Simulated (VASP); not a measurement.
# Al (I4/mmm) in VASP: further runs, part 2 of 2

VASP 6.6.1. Earlier steps stand in the parts before.

## (4) Electric field gradients, PBEsol (equal xx and yy strain of -3 %)

The input, INCAR:

```
PREC = Accurate
ENCUT = 400
EDIFF = 1E-8
ISMEAR = -1
SIGMA = 0.05
LREAL = False
LASPH = True
NELM = 120
ALGO = Normal
ISIF = 2
LWAVE = False
LCHARG = False
GGA = PS
LEFG = True
NBANDS = 8
GGA_COMPAT = False
```

The input, KPOINTS:

```
Automatic mesh
0
Gamma
  14 14 14
```

The input, POSCAR:

```
Al
1.0
    0.0000000000      1.9632606000      2.0239800000
    1.9632606000      0.0000000000      2.0239800000
    1.9632606000      1.9632606000      0.0000000000
Al
1
Direct
    0.0000000000      0.0000000000      0.0000000000
```

Potentials or basis: VASP PAW PBE potentials, release 64 (Al).

The run is started by

```bash
cat potpaw_PBE.64/Al/POTCAR > POTCAR
mpirun -np 1 vasp_std > vasp.out
```

OUTCAR:

```text
PREC = Accurate
   ENCUT = 400
   EDIFF = 1E-8
   ISMEAR = -1
   LREAL = False
   LASPH = True
   NELM = 120
   ISIF = 2
   GGA = PS

 ion  position               nearest neighbor table
   1  0.000  0.000  0.000-

  LATTYP: Found a body centered tetragonal cell.
 ALAT       =     2.7764697670
 C/A-ratio  =     1.4579521262

  Lattice vectors:

 A1 = (  -1.9632606000,   0.0000000000,   2.0239800000)
 A2 = (   1.9632606000,   0.0000000000,   2.0239800000)
 A3 = (   0.0000000000,   1.9632606000,  -2.0239800000)

Analysis of symmetry for initial positions (statically):
=====================================================================
 Subroutine PRICEL returns:
 Original cell was already a primitive cell.

 Routine SETGRP: Setting up the symmetry group for a
 body centered tetragonal supercell.

 Subroutine GETGRP returns: Found 16 space group operations
 (whereof 16 operations were pure point group operations)
 out of a pool of 16 trial point group operations.

The static configuration has the point symmetry D_4h.

Analysis of symmetry for dynamics (positions and initial velocities):
=====================================================================
 Subroutine PRICEL returns:
 Original cell was already a primitive cell.

 Routine SETGRP: Setting up the symmetry group for a
 body centered tetragonal supercell.

 Subroutine GETGRP returns: Found 16 space group operations
 (whereof 16 operations were pure point group operations)
 out of a pool of 16 trial point group operations.

The dynamic configuration has the point symmetry D_4h.

 Subroutine INISYM returns: Found 16 space group operations
 (whereof 16 operations are pure point group operations),
 and found     1 'primitive' translations

----------------------------------------------------------------------------------------

                                     Primitive cell

  volume of cell :      15.6024

  direct lattice vectors                    reciprocal lattice vectors
     0.000000000  1.963260600  2.023980000    -0.254678365  0.254678365  0.247038014
     1.963260600  0.000000000  2.023980000     0.254678365 -0.254678365  0.247038014
     1.963260600  1.963260600  0.000000000     0.254678365  0.254678365 -0.247038014

  length of vectors
     2.819731765  2.819731765  2.776469767     0.436749264  0.436749264  0.436749264

  position of ions in fractional coordinates (direct lattice)
     0.000000000  0.000000000  0.000000000

  ion indices of the primitive-cell ions
   primitive index   ion index
                 1           1

----------------------------------------------------------------------------------------

 KPOINTS: Automatic mesh

Automatic generation of k-mesh.
 Grid dimensions read from file:
 generate k-points for:   14   14   14

 Generating k-lattice:

  Cartesian coordinates                     Fractional coordinates (reciprocal lattice)
    -0.018191312  0.018191312  0.017645572     0.071428571  0.000000000  0.000000000
[... 65 lines left out ...]
   ISIF   =      2    stress and relaxation
   ISYM   =      2    0-nonsym 1-usesym 2-fastsym
   POTIM  = 0.5000    time-step for ionic-motion
   TEBEG  =    0.0;   TEEND  =   0.0 temperature during run
   PSTRESS=    0.0 pullay stress
   NELECT =       3.0000    total number of electrons
   NUPDOWN=      -1.0000    fix difference up-down
   EMIN   =  10.00;   EMAX   =-10.00  energy-range for DOS
   EFERMI =   0.00;   METHOD = LEGACY
   ISMEAR =    -1;   SIGMA  =   0.05  broadening in eV -4-tet -1-fermi 0-gaus
   EFERMI_NEDOS =   21; number of points for ismear=-14 and -15
   IALGO  =     38    algorithm
   IMIX   =      4    mixing-type and parameters
     AMIX     =   0.40;   BMIX     =  1.00
     AMIX_MAG =   1.60;   BMIX_MAG =  1.00
  volume/ion in A,a.u.               =      15.60       105.29
  Fermi-wavevector in a.u.,A,eV,Ry     =   0.944897  1.785597 12.147698  0.892831
  Thomas-Fermi vector in A             =   2.072746
   LORBIT       =      0    0 simple, 1 ext, 2 COOP (PROOUT), +10 PAW based schemes
   GGA     = PS    functional components
   LHFCALC =     F    Hartree Fock is set to
   AEXX    =    0.0000 exact exchange contribution
   IVDW    =     0    specifies the selected vdW correction
   LEPSILON=     F    determine dielectric tensor
   LRPA    =     F    only Hartree local field effects (RPA)
 non-spin polarized calculation
  energy-cutoff  :      400.00
  volume of cell :       15.60
 maximum number of plane-waves:       297
   NGX =  9   NGY =  9   NGZ =  9

 number of electron       3.0000000 magnetization

 Free energy of the ion-electron system (eV)
  ---------------------------------------------------
  ext. energy  EPLUGINS =         0.00000000
  ---------------------------------------------------
  free energy    TOTEN  =        -4.07928339 eV

  energy without entropy =       -4.07544431  energy(sigma->0) =       -4.07736385

 E-fermi :   8.5209     XC(G=0): -10.4627

 val. band max:        8.5087198155   @ k =  -0.2143   0.5000   0.2857
 cond. band min:       8.5259103111   @ k =  -0.2857   0.2143   0.5000
 fundamental gap:      0.0171904956
 Fermi energy:         8.5209447347

 k-point     1 :       0.0000    0.0000    0.0000
  band No.  band energies     occupation
      1      -2.9771      2.00000
      2      21.2366      0.00000
      3      21.5838      0.00000
      4      21.5838      0.00000
      5      23.3503      0.00000
      6      23.3503      0.00000
      7      23.4493      0.00000
      8      25.4578      0.00000
[... 243 lines left out ...]
 k-point    24 :       0.2857    0.1429    0.0000
  band No.  band energies     occupation
      1      -0.9423      2.00000
      2      13.0910      0.00000
      3      17.5902      0.00000
      4      18.3405      0.00000
      5      19.1549      0.00000
      6      23.7285      0.00000
      7      27.6329      0.00000
      8      27.8455      0.00000

 [... further k-points ...]

------------------------ aborting loop because EDIFF is reached ----------------------------------------

  FORCE on cell =-STRESS in cart. coord.  units (eV):
  Direction    XX          YY          ZZ          XY          YZ          ZX
  --------------------------------------------------------------------------------------
  -------------------------------------------------------------------------------------
  Total        0.3749549      0.3749549      0.1874441      0.0000000     -0.0000000     -0.0000000
  in kB       38.5032549     38.5032549     19.2482067      0.0000000     -0.0000000     -0.0000000
  external PRESSURE =      32.0849055 kB  Pullay stress =       0.0000000 kB

 VOLUME and BASIS-vectors are now :
 -----------------------------------------------------------------------------
  energy-cutoff  :      400.00
  volume of cell :       15.60
      direct lattice vectors                 reciprocal lattice vectors
     0.000000000  1.963260600  2.023980000    -0.254678365  0.254678365  0.247038014
     1.963260600  0.000000000  2.023980000     0.254678365 -0.254678365  0.247038014
     1.963260600  1.963260600  0.000000000     0.254678365  0.254678365 -0.247038014

 POSITION                                       TOTAL-FORCE (eV/Angst)
 -----------------------------------------------------------------------------------
      0.00000      0.00000      0.00000        -0.000000      0.000000      0.000000
 -----------------------------------------------------------------------------------
    total drift:                                0.000000      0.000000     -0.000000

  FREE ENERGIE OF THE ION-ELECTRON SYSTEM (eV)
  ---------------------------------------------------
  free  energy   TOTEN  =        -4.0792833916 eV

  energy  without entropy=       -4.0754443050  energy(sigma->0) =       -4.07736385

 Electric field gradients (V/A^2)
---------------------------------------------------------------------
 ion       V_xx      V_yy      V_zz      V_xy      V_xz      V_yz
---------------------------------------------------------------------
   1      -0.813    -0.813     1.626     0.000    -0.000    -0.000
---------------------------------------------------------------------

 Electric field gradients after diagonalization (V/A^2)
 (convention: |V_zz| > |V_xx| > |V_yy|)
----------------------------------------------------------------------
 ion       V_xx      V_yy      V_zz     asymmetry (V_yy - V_xx)/ V_zz
----------------------------------------------------------------------
   1      -0.813    -0.813     1.626       0.000
----------------------------------------------------------------------

           NMR quadrupolar parameters

 Cq : quadrupolar parameter    Cq=e*Q*V_zz/h
 eta: asymmetry parameters     (V_yy - V_xx)/ V_zz
 Q  : nuclear electric quadrupole moment in mb (millibarn)
----------------------------------------------------------------------
 ion       Cq(MHz)       eta       Q (mb)
----------------------------------------------------------------------
   1       0.004       0.000       1.000
----------------------------------------------------------------------
```

stdout:

```text
POSCAR found type information on POSCAR Al
 POSCAR found :  1 types and       1 ions
 scaLAPACK will be used
 -----------------------------------------------------------------------------
|                                                                             |
|                                                                             |
|     You enforced a specific xc type in the INCAR file but a different       |
|     I HOPE YOU KNOW WHAT YOU ARE DOING!                                     |
|                                                                             |
 -----------------------------------------------------------------------------

 LDA part: xc-table for (Slater+PW92), standard interpolation
 POSCAR, INCAR and KPOINTS ok, starting setup
 FFT: planning ... GRIDC
 FFT: planning ... GRID_SOFT
 FFT: planning ... GRID
 WAVECAR not read
 entering main loop
ion   1
```

Wall time 16 s (1 thread of Intel Xeon 8481C, shared host); peak memory 0.12 GiB.

What came out:

```
Free energy                             : -4.0793 eV
Pressure                                : 3.2 GPa
Band gap on the k mesh                  : zero (an odd number of electrons rules out a gap without spin polarisation)
Largest electric field gradient by atom : Al +1.6 V/Å²
```

Stress tensor (GPa, compression positive):
```
3.85 0.00 0.00
0.00 3.85 0.00
0.00 0.00 1.92
```

Levels at points of the mesh, in eV from the Fermi level:
```tsv
k point	band 1	band 2	band 3	band 4
(0.00, 0.00, 0.00)	-11.50	12.72	13.06	13.06
(0.50, 0.00, 0.00)	-4.79	-4.43	11.34	11.57
(0.50, 0.50, 0.00)	-3.33	-2.02	5.53	6.27
(0.50, 0.00, 0.50)	-2.87	-1.39	5.18	5.59
```

Electric field gradients, principal values (V/Å²):
| atom | least | middle | greatest (by size) |
| --- | --- | --- | --- |
| 1 Al | -0.813 | -0.813 | 1.626 |

Caveat: the cell differs from its parent crystal (equal xx and yy strain of -3 %); the cell stands under pressure; without QUAD_EFG the Cq values of the log hold for a quadrupole moment of 1 mb, not for the nuclei; the PAW data sets were made with another functional, which shifts forces and pressure a little.

## (5) Electric field gradients, PBEsol (equal xx and yy strain of +3 %)

The input, INCAR:

```
PREC     = Accurate       # precision mode
ENCUT    = 400            # plane-wave cutoff, eV
EDIFF    = 1E-8           # SCF threshold, eV
ISMEAR   = -1             # smearing method
SIGMA    = 0.05           # smearing width, eV
LREAL    = F              # projectors in reciprocal space
LASPH    = T              # aspherical terms in the spheres
NELM     = 120            # most SCF steps
ALGO     = Normal         # electronic algorithm
ISIF     = 2              # what is computed and relaxed
LWAVE    = F              # write WAVECAR
LCHARG   = F              # write CHGCAR
GGA      = PS             # functional
LEFG     = T            
NBANDS   = 8              # bands
GGA_COMPAT= F
```

KPOINTS is that of step 4.

The input, POSCAR:

```
Al
1.0
    0.0000000000      2.0846994000      2.0239800000
    2.0846994000      0.0000000000      2.0239800000
    2.0846994000      2.0846994000      0.0000000000
Al
1
Direct
    0.0000000000      0.0000000000      0.0000000000
```

Potentials or basis: VASP PAW PBE potentials, release 64 (Al).

The run is started by

```bash
cat potpaw_PBE.64/Al/POTCAR > POTCAR
mpirun -np 1 vasp_std > vasp.out
```

OUTCAR:

```text
PREC = Accurate
   ENCUT = 400
   EDIFF = 1E-8
   ISMEAR = -1
   LREAL = F
   LASPH = T
   NELM = 120
   ISIF = 2
   GGA = PS

 ion  position               nearest neighbor table
   1  0.000  0.000  0.000-

  LATTYP: Found a body centered tetragonal cell.
 ALAT       =     2.9482101650
 C/A-ratio  =     1.3730228761

  Lattice vectors:

 A1 = (   0.0000000000,  -2.0846994000,  -2.0239800000)
 A2 = (   0.0000000000,   2.0846994000,  -2.0239800000)
 A3 = (   2.0846994000,   0.0000000000,   2.0239800000)

Analysis of symmetry for initial positions (statically):
=====================================================================
 Subroutine PRICEL returns:
 Original cell was already a primitive cell.

 Routine SETGRP: Setting up the symmetry group for a
 body centered tetragonal supercell.

 Subroutine GETGRP returns: Found 16 space group operations
 (whereof 16 operations were pure point group operations)
 out of a pool of 16 trial point group operations.

The static configuration has the point symmetry D_4h.

Analysis of symmetry for dynamics (positions and initial velocities):
=====================================================================
 Subroutine PRICEL returns:
 Original cell was already a primitive cell.

 Routine SETGRP: Setting up the symmetry group for a
 body centered tetragonal supercell.

 Subroutine GETGRP returns: Found 16 space group operations
 (whereof 16 operations were pure point group operations)
 out of a pool of 16 trial point group operations.

The dynamic configuration has the point symmetry D_4h.

 Subroutine INISYM returns: Found 16 space group operations
 (whereof 16 operations are pure point group operations),
[... 153 lines left out ...]
      4      19.7621      0.00000
      5      20.5147      0.00000
      6      20.6019      0.00000
      7      20.6019      0.00000
      8      23.3362      0.00000
[... 243 lines left out ...]
 k-point    24 :       0.2857    0.1429    0.0000
  band No.  band energies     occupation
      1      -1.4029      2.00000
      2      11.3052      0.00000
      3      15.0943      0.00000
      4      16.7552      0.00000
      5      17.9432      0.00000
      6      20.6108      0.00000
      7      24.3033      0.00000
      8      25.5186      0.00000

 [... further k-points ...]

------------------------ aborting loop because EDIFF is reached ----------------------------------------

  FORCE on cell =-STRESS in cart. coord.  units (eV):
  Direction    XX          YY          ZZ          XY          YZ          ZX
  --------------------------------------------------------------------------------------
  -------------------------------------------------------------------------------------
  Total       -0.6283392     -0.6283392     -0.5935482      0.0000000      0.0000000      0.0000000
  in kB      -57.2244478    -57.2244478    -54.0559514      0.0000000      0.0000000      0.0000000
  external PRESSURE =     -56.1682824 kB  Pullay stress =       0.0000000 kB

 VOLUME and BASIS-vectors are now :
 -----------------------------------------------------------------------------
  energy-cutoff  :      400.00
  volume of cell :       17.59
      direct lattice vectors                 reciprocal lattice vectors
     0.000000000  2.084699400  2.023980000    -0.239842732  0.239842732  0.247038014
     2.084699400  0.000000000  2.023980000     0.239842732 -0.239842732  0.247038014
     2.084699400  2.084699400  0.000000000     0.239842732  0.239842732 -0.247038014

 POSITION                                       TOTAL-FORCE (eV/Angst)
 -----------------------------------------------------------------------------------
      0.00000      0.00000      0.00000         0.000000      0.000000      0.000000
 -----------------------------------------------------------------------------------
    total drift:                                0.000000     -0.000000     -0.000000

  FREE ENERGIE OF THE ION-ELECTRON SYSTEM (eV)
  ---------------------------------------------------
  free  energy   TOTEN  =        -4.0579727577 eV

  energy  without entropy=       -4.0532086222  energy(sigma->0) =       -4.05559069

 Electric field gradients (V/A^2)
---------------------------------------------------------------------
 ion       V_xx      V_yy      V_zz      V_xy      V_xz      V_yz
---------------------------------------------------------------------
   1       0.540     0.540    -1.080     0.000    -0.000    -0.000
---------------------------------------------------------------------

 Electric field gradients after diagonalization (V/A^2)
 (convention: |V_zz| > |V_xx| > |V_yy|)
----------------------------------------------------------------------
 ion       V_xx      V_yy      V_zz     asymmetry (V_yy - V_xx)/ V_zz
----------------------------------------------------------------------
   1       0.540     0.540    -1.080       0.000
----------------------------------------------------------------------

           NMR quadrupolar parameters

 Cq : quadrupolar parameter    Cq=e*Q*V_zz/h
 eta: asymmetry parameters     (V_yy - V_xx)/ V_zz
 Q  : nuclear electric quadrupole moment in mb (millibarn)
----------------------------------------------------------------------
 ion       Cq(MHz)       eta       Q (mb)
----------------------------------------------------------------------
   1      -0.003       0.000       1.000
----------------------------------------------------------------------
```

OSZICAR:

```text
N       E                     dE             d eps       ncg     rms          rms(c)
DAV:   1    -0.300432629196E+01   -0.30043E+01   -0.70651E+02  4040   0.154E+02
DAV:   2    -0.408057988594E+01   -0.10763E+01   -0.10502E+01  5536   0.162E+01
DAV:   3    -0.408570677389E+01   -0.51269E-02   -0.51251E-02  4856   0.120E+00
DAV:   4    -0.408571974384E+01   -0.12970E-04   -0.12970E-04  6144   0.537E-02
DAV:   5    -0.408571976353E+01   -0.19685E-07   -0.20468E-07  5024   0.123E-03    0.128E+00
DAV:   6    -0.406912184755E+01    0.16598E-01   -0.26284E-03  5240   0.209E-01    0.734E-01
DAV:   7    -0.405798906775E+01    0.11133E-01   -0.70855E-03  4992   0.331E-01    0.152E-01
DAV:   8    -0.405797379548E+01    0.15272E-04   -0.20731E-05  5704   0.304E-02    0.407E-03
DAV:   9    -0.405797311222E+01    0.68325E-06   -0.43415E-07  5520   0.270E-03    0.912E-04
DAV:  10    -0.405797276327E+01    0.34895E-06   -0.61806E-09  5760   0.459E-04    0.126E-04
DAV:  11    -0.405797275771E+01    0.55627E-08   -0.49686E-11  3680   0.434E-05
   1 F= -.40579728E+01 E0= -.40555907E+01  d E =-.476414E-02
```

stdout:

```text
POSCAR found type information on POSCAR Al
 POSCAR found :  1 types and       1 ions
 scaLAPACK will be used
 -----------------------------------------------------------------------------
|                                                                             |
|                                                                             |
|     You enforced a specific xc type in the INCAR file but a different       |
|     I HOPE YOU KNOW WHAT YOU ARE DOING!                                     |
|                                                                             |
 -----------------------------------------------------------------------------

 LDA part: xc-table for (Slater+PW92), standard interpolation
 POSCAR, INCAR and KPOINTS ok, starting setup
 FFT: planning ... GRIDC
 FFT: planning ... GRID_SOFT
 FFT: planning ... GRID
 WAVECAR not read
 entering main loop
ion   1
```

It took 30 s on 1 thread of AMD EPYC (Zen 3), shared host; peak memory 0.1 GiB.

What came out:

- Free energy: -4.0580 eV
- Pressure: -5.6 GPa
- Band gap on the k mesh: zero (an odd number of electrons rules out a gap without spin polarisation)
- Largest electric field gradient by atom: Al -1.1 V/Å²

Electric field gradients, principal values (V/Å²):
```
atom  least  middle  greatest (by size)
1 Al  0.540   0.540              -1.080
```

Caveat: the cell differs from its parent crystal (equal xx and yy strain of +3 %); the cell stands under tension; without QUAD_EFG the Cq values of the log hold for a quadrupole moment of 1 mb, not for the nuclei; the PAW data sets were made with another functional, which shifts forces and pressure a little.

## (6) Overview

| cell | gap on the mesh (eV) | pressure (GPa) |
| --- | --- | --- |
| a = 2.848, b = 2.848, c = 2.834 Å, angles 60.2, 60.2, 59.7°, 1 atom | none | -0.5 |
| a = 2.820, b = 2.820, c = 2.776 Å, angles 60.5, 60.5, 59.0°, 1 atom | none | 3.2 |
| a = 2.906, b = 2.906, c = 2.948 Å, angles 59.5, 59.5, 61.0°, 1 atom | none | -5.6 |

Alike in all rows: task electric field gradients; level PBEsol; potentials or basis VASP PAW PBE potentials, release 64 (Al); no spin polarisation; k mesh 14 × 14 × 14; cutoff (eV) 400; smearing fermi-dirac 0.05 eV.

Caveats: the PAW data sets were made with another functional, which shifts forces and pressure a little; the cell stands under pressure (at least some runs); the cell stands under tension (at least some runs).

Absolute energies hang on the potentials; compare differences alone.
